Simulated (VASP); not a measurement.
# MoSeS (w_h.pb) in VASP: single point with PBEsol+D3(BJ)

Aim: the single point of MoSeS (w_h.pb) with PBEsol+D3(BJ).

Program: VASP 6.6.1. These are calculated values, not measurements. Logs are shortened: lines on timing, memory, paths and dates and some standing lists are left out, and cuts for length are marked.

## 1. The cell of the first run

The cell holds a slab with vacuum, 3 atoms: a = 3.126 Å, b = 3.126 Å, c = 25.030 Å, α = 90.00°, β = 90.00°, γ = 120.00°.

## 2. Single point, PBEsol+D3(BJ)

File INCAR:

```
SYSTEM = MoSeS
PREC = Accurate ; ENCUT = 400
EDIFF = 1E-6 ; ISMEAR = 0
SIGMA = 0.04 ; LREAL = .False.
LASPH = .True. ; NELM = 120
ALGO = Normal ; ISIF = 2
LWAVE = .False. ; LCHARG = .False.
LDIPOL = .True. ; IDIPOL = 3
DIPOL = 0.5 0.5 0.642 ; GGA = PS
IVDW = 12 ; NBANDS = 20
GGA_COMPAT = .False. ; NELMDL = -8
```

File KPOINTS:

```
Automatic mesh
0
Gamma
  12 12 1
  0 0 0
```

File POSCAR:

```
MoSeS
1.0
    3.1257825891      0.0000000000      0.0000000000
   -1.5628912946      2.7070071289      0.0000000000
    0.0000000000      0.0000000000     25.0302564767
S Mo Se
1 1 1
Direct
    0.6666666667      0.3333333333      0.5770194317
    0.0000000000      1.0000000000      0.6403392263
    0.6666666667      0.3333333333      0.7092730019
```

Potentials or basis: VASP PAW PBE potentials, release 64 (S, Mo_sv, Se).

On the command line:

```console
> cat potpaw_PBE.64/S/POTCAR potpaw_PBE.64/Mo_sv/POTCAR potpaw_PBE.64/Se/POTCAR > POTCAR
> mpirun -np 1 vasp_std > vasp.out
```

OUTCAR:

```text
SYSTEM = MoSeS
   PREC = Accurate
   ENCUT = 400
   EDIFF = 1E-6
   ISMEAR = 0
   LREAL = .False.
   LASPH = .True.
   NELM = 120
   ISIF = 2
   GGA = PS
   IVDW = 12
   NELMDL = -8
 IVDW          = 12

 ion  position               nearest neighbor table
   1  0.667  0.333  0.577-   2 2.40   2 2.40   2 2.40
   2  0.000  0.000  0.640-   1 2.40   1 2.40   1 2.40   3 2.50   3 2.50   3 2.50
   3  0.667  0.333  0.709-   2 2.50   2 2.50   2 2.50

  LATTYP: Found a hexagonal cell.
 ALAT       =     3.1257825891
 C/A-ratio  =     8.0076767220

  Lattice vectors:

 A1 = (   3.1257825891,   0.0000000000,   0.0000000000)
 A2 = (  -1.5628912946,   2.7070071289,   0.0000000000)
 A3 = (   0.0000000000,   0.0000000000,  25.0302564767)

Analysis of symmetry for initial positions (statically):
=====================================================================
 Subroutine PRICEL returns:
 Original cell was already a primitive cell.

 Routine SETGRP: Setting up the symmetry group for a
 hexagonal supercell.

 Subroutine GETGRP returns: Found  6 space group operations
 (whereof  6 operations were pure point group operations)
 out of a pool of 24 trial point group operations.

The static configuration has the point symmetry C_3v.

Analysis of symmetry for dynamics (positions and initial velocities):
=====================================================================
 Subroutine PRICEL returns:
 Original cell was already a primitive cell.

 Routine SETGRP: Setting up the symmetry group for a
 hexagonal supercell.

 Subroutine GETGRP returns: Found  6 space group operations
 (whereof  6 operations were pure point group operations)
 out of a pool of 24 trial point group operations.

The dynamic configuration has the point symmetry C_3v.

 Subroutine INISYM returns: Found  6 space group operations
 (whereof  6 operations are pure point group operations),
 and found     1 'primitive' translations

----------------------------------------------------------------------------------------

                                     Primitive cell

  volume of cell :     211.7939

  direct lattice vectors                    reciprocal lattice vectors
     3.125782589  0.000000000  0.000000000     0.319919883  0.184705831  0.000000000
    -1.562891295  2.707007129  0.000000000     0.000000000  0.369411661  0.000000000
     0.000000000  0.000000000 25.030256477     0.000000000  0.000000000  0.039951648

  length of vectors
     3.125782589  3.125782589 25.030256477     0.369411661  0.369411661  0.039951648

  position of ions in fractional coordinates (direct lattice)
     0.666666667  0.333333333  0.577019432
     0.000000000  0.000000000  0.640339226
     0.666666667  0.333333333  0.709273002

  ion indices of the primitive-cell ions
   primitive index   ion index
                 1           1
                 2           2
                 3           3

----------------------------------------------------------------------------------------

 KPOINTS: Automatic mesh

Automatic generation of k-mesh.
 Grid dimensions read from file:
 generate k-points for:   12   12    1

 Generating k-lattice:

  Cartesian coordinates                     Fractional coordinates (reciprocal lattice)
     0.026659990  0.015392153  0.000000000     0.083333333  0.000000000  0.000000000
     0.000000000  0.030784305  0.000000000     0.000000000  0.083333333  0.000000000
     0.000000000  0.000000000  0.039951648     0.000000000  0.000000000  1.000000000

  Length of vectors
     0.030784305  0.030784305  0.039951648

  Shift w.r.t. Gamma in fractional coordinates (k-lattice)
     0.000000000  0.000000000  0.000000000

 Subroutine IBZKPT returns following result:
 ===========================================

 Found     19 irreducible k-points:

 Following reciprocal coordinates:
            Coordinates               Weight
  0.000000  0.000000  0.000000      1.000000
  0.083333  0.000000  0.000000      6.000000
  0.166667  0.000000  0.000000      6.000000
  0.250000  0.000000  0.000000      6.000000
  0.333333  0.000000  0.000000      6.000000
  0.416667  0.000000  0.000000      6.000000
[... 11 lines left out ...]
  0.333333  0.250000  0.000000     12.000000
  0.333333  0.333333  0.000000      2.000000
   k-points           NKPTS =     19   k-points in BZ     NKDIM =     19   number of bands    NBANDS=     20
   number of dos      NEDOS =    301   number of ions     NIONS =      3
   total plane-waves  NPLWV =  67200
   dimension x,y,z NGX =    20 NGY =   20 NGZ =  168
   dimension x,y,z NGXF=    40 NGYF=   40 NGZF=  336
   ions per type =               1   1   1
   NGX,Y,Z   is equivalent  to a cutoff of  10.64, 10.64, 11.16 a.u.
   NGXF,Y,Z  is equivalent  to a cutoff of  21.27, 21.27, 22.32 a.u.
 SYSTEM =  MoSeS
   PREC   = accura    normal or accurate (medium, high low for compatibility)
   ISTART =      0    job   : 0-new  1-cont  2-samecut
   ICHARG =      2    charge: 1-file 2-atom 10-const
   ISPIN  =      1    spin polarized calculation?
   LNONCOLLINEAR =      F non collinear calculations
   LSORBIT =      F    spin-orbit coupling
   LASPH  =      T    aspherical Exc in radial PAW
   ENCUT  =  400.0 eV  29.40 Ry    5.42 a.u.   5.10  5.10 40.82*2*pi/ulx,y,z
   NELM   =    120;   NELMIN=  2; NELMDL= -8     # of ELM steps
   EDIFF  = 0.1E-05   stopping-criterion for ELM
   LREAL  =      F    real-space projection
   EDIFFG = 0.1E-04   stopping-criterion for IOM
   NSW    =      0    number of steps for IOM
   IBRION =     -1    ionic relax: 0-MD 1-quasi-New 2-CG
   NFREE  =      0    steps in history (QN), initial steepest desc. (CG)
   ISIF   =      2    stress and relaxation
   ISYM   =      2    0-nonsym 1-usesym 2-fastsym
   POTIM  = 0.5000    time-step for ionic-motion
   TEBEG  =    0.0;   TEEND  =   0.0 temperature during run
   PSTRESS=    0.0 pullay stress
   NELECT =      26.0000    total number of electrons
   NUPDOWN=      -1.0000    fix difference up-down
   EMIN   =  10.00;   EMAX   =-10.00  energy-range for DOS
   EFERMI =   0.00;   METHOD = LEGACY
   ISMEAR =     0;   SIGMA  =   0.04  broadening in eV -4-tet -1-fermi 0-gaus
   EFERMI_NEDOS =   21; number of points for ismear=-14 and -15
   IALGO  =     38    algorithm
   IMIX   =      4    mixing-type and parameters
     AMIX     =   0.40;   BMIX     =  1.00
     AMIX_MAG =   1.60;   BMIX_MAG =  1.00
  volume/ion in A,a.u.               =      70.60       476.42
  Fermi-wavevector in a.u.,A,eV,Ry     =   0.813632  1.537542  9.007021  0.661997
  Thomas-Fermi vector in A             =   1.923393
   LORBIT       =      0    0 simple, 1 ext, 2 COOP (PROOUT), +10 PAW based schemes
   GGA     = PS    functional components
   LHFCALC =     F    Hartree Fock is set to
   AEXX    =    0.0000 exact exchange contribution
   IVDW    =    12    specifies the selected vdW correction
   LEPSILON=     F    determine dielectric tensor
   LRPA    =     F    only Hartree local field effects (RPA)
 non-spin polarized calculation
 Gauss-broadening in eV      SIGMA  =   0.04
  energy-cutoff  :      400.00
  volume of cell :      211.79
 maximum number of plane-waves:      3879
   NGX = 11   NGY = 11   NGZ = 81

 dipolmoment           0.000000      0.000000      0.000019 electrons x Angstroem

 number of electron      26.0000000 magnetization

 dipolmoment           0.000000      0.000000     -0.032654 electrons x Angstroem

 Free energy of the ion-electron system (eV)
  ---------------------------------------------------
  ext. energy  EPLUGINS =         0.00000000
  ---------------------------------------------------
  free energy    TOTEN  =       -22.41507970 eV

  energy without entropy =      -22.41507970  energy(sigma->0) =      -22.41507970

 E-fermi :  -1.9951     XC(G=0):  -3.2603

 val. band max:       -2.3424636121   @ k =   0.3333   0.3333   0.0000
 cond. band min:      -0.7704681153   @ k =   0.1667   0.1667   0.0000
 fundamental gap:      1.5719954967
 Fermi energy:        -1.9950763120

 k-point     1 :       0.0000    0.0000    0.0000
  band No.  band energies     occupation
      1     -62.9753      2.00000
      2     -37.2426      2.00000
      3     -36.8974      2.00000
      4     -36.8974      2.00000
      5     -16.9737      2.00000
      6     -15.6182      2.00000
[... 12 lines left out ...]
     19       3.1900      0.00000
     20       3.2218      0.00000

 k-point     2 :       0.0833    0.0000    0.0000
  band No.  band energies     occupation
      1     -62.9722      2.00000
      2     -37.2364      2.00000
      3     -36.9280      2.00000
      4     -36.9043      2.00000
      5     -16.8599      2.00000
      6     -15.5559      2.00000
[... 12 lines left out ...]
     19       3.3388      0.00000
     20       3.3862      0.00000

 k-point     3 :       0.1667    0.0000    0.0000
  band No.  band energies     occupation
      1     -62.9634      2.00000
      2     -37.2193      2.00000
      3     -37.0112      2.00000
      4     -36.9232      2.00000
      5     -16.5329      2.00000
      6     -15.3775      2.00000
[... 12 lines left out ...]
     19       3.7600      0.00000
     20       3.8116      0.00000

 k-point     4 :       0.2500    0.0000    0.0000
  band No.  band energies     occupation
      1     -62.9514      2.00000
      2     -37.1960      2.00000
      3     -37.1234      2.00000
      4     -36.9489      2.00000
      5     -16.0383      2.00000
      6     -15.1098      2.00000
[... 314 lines left out ...]
 k-point    18 :       0.3333    0.2500    0.0000
  band No.  band energies     occupation
      1     -62.9230      2.00000
      2     -37.2650      2.00000
      3     -37.1407      2.00000
      4     -37.1305      2.00000
      5     -14.5607      2.00000
      6     -14.2315      2.00000
[... 12 lines left out ...]
     19       5.6759      0.00000
     20       6.6963      0.00000

 k-point    19 :       0.3333    0.3333    0.0000
  band No.  band energies     occupation
      1     -62.9214      2.00000
      2     -37.2295      2.00000
      3     -37.1846      2.00000
      4     -37.1375      2.00000
      5     -14.4701      2.00000
      6     -14.1565      2.00000
[... 12 lines left out ...]
     19       4.8700      0.00000
     20       7.0532      0.00000

------------------------ aborting loop because EDIFF is reached ----------------------------------------

 vacuum level on the upper side and lower side of the slab       (xc-potential included)        -0.349         0.333

 Edisp (eV)   -0.83375

 E8    (eV) :    -0.5584

  FORCE on cell =-STRESS in cart. coord.  units (eV):
  Direction    XX          YY          ZZ          XY          YZ          ZX
  --------------------------------------------------------------------------------------
  -------------------------------------------------------------------------------------
  Total       1.01537     1.01537    -1.13201    -0.00000    -0.00000    -0.00000
  in kB       7.68109     7.68109    -8.56342    -0.00000    -0.00000    -0.00000
  external pressure =        2.27 kB  Pullay stress =        0.00 kB

 VOLUME and BASIS-vectors are now :
 -----------------------------------------------------------------------------
  energy-cutoff  :      400.00
  volume of cell :      211.79
      direct lattice vectors                 reciprocal lattice vectors
     3.125782589  0.000000000  0.000000000     0.319919883  0.184705831  0.000000000
    -1.562891295  2.707007129  0.000000000     0.000000000  0.369411661  0.000000000
     0.000000000  0.000000000 25.030256477     0.000000000  0.000000000  0.039951648

 POSITION                                       TOTAL-FORCE (eV/Angst)
 -----------------------------------------------------------------------------------
      1.56289      0.90234     14.44294         0.000000     -0.000000      0.604695
      0.00000      0.00000     16.02786         0.000000      0.000000     -0.572338
      1.56289      0.90234     17.75329        -0.000000     -0.000000     -0.032357
 -----------------------------------------------------------------------------------
    total drift:                               -0.000000      0.000000      0.000113

  FREE ENERGIE OF THE ION-ELECTRON SYSTEM (eV)
  ---------------------------------------------------
  free  energy   TOTEN  =       -23.2488281403 eV

  energy  without entropy=      -23.2488281403  energy(sigma->0) =      -23.24882814

 vacuum level on the upper side and lower side of the slab         2.831         3.530
```

It took 54 s on 1 thread of Intel Xeon 6975P-C (Granite Rapids), shared host; peak memory 0.27 GiB.

What came out:

```
Free energy                : -23.2488 eV
Largest force              : 0.605 eV/Å
Band gap on the k mesh     : 1.57 eV, indirect (least direct gap 2.02 eV)
Dispersion energy per atom : -0.278 eV
```

Forces in eV/Å, atoms in the order of the input:
```
S    0.000  0.000  0.605
Mo   0.000  0.000 -0.572
Se   0.000  0.000 -0.032
```

Levels at points of the mesh, in eV from the valence-band top:
```csv
k point,band 9,band 10,band 11,band 12,band 13,band 14,band 15,band 16,band 17,band 18
"(0.00, 0.00, 0.00)",-2.21,-2.21,-0.94,-0.94,-0.51,3.03,3.03,3.51,3.51,4.75
"(0.50, 0.00, 0.00)",-4.11,-2.88,-2.22,-0.76,-0.44,2.52,2.74,3.79,4.36,6.00
```

Caveat: the PAW data sets were made with another functional, which shifts forces and pressure a little.
